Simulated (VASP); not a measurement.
Cs, 2 atoms in the cell. The cell holds a slab with vacuum, 2 atoms: a = 5.332 Å, b = 5.332 Å, c = 22.353 Å, α = 90.00°, β = 90.00°, γ = 109.47°. 

| Property | Result |
| --- | --- |
| Program | VASP 6.6.1 |
| Task | single point |
| Functional | PBE |
| Potentials or basis | VASP PAW PBE potentials, release 64 (Cs_sv) |
| Cutoff | 400 eV |
| k mesh | 5 × 5 × 1 |
| Occupations | gaussian, width 0.1 eV |
| Spin | no spin polarisation |
| Dipole correction | yes |
| Further INCAR settings | ALGO = Normal; EDIFF = 1e-06; NBANDS = 16; NELMDL = -8 |

Potentials or basis: VASP PAW PBE potentials, release 64 (Cs_sv).

Command:

```sh
$ cat potpaw_PBE.64/Cs_sv/POTCAR > POTCAR
$ mpirun -np 1 vasp_std > vasp.out
```

Hardware: 1 thread of Intel(R) Xeon(R) Processor (Emerald Rapids), on a shared host.

Task: How long does it take, and how much memory?

Result: It took 2.6 min on 1 thread of Intel(R) Xeon(R) Processor (Emerald Rapids), on a shared host, peak memory 0.44 GiB. Counts: scf iterations 23, k points 9.
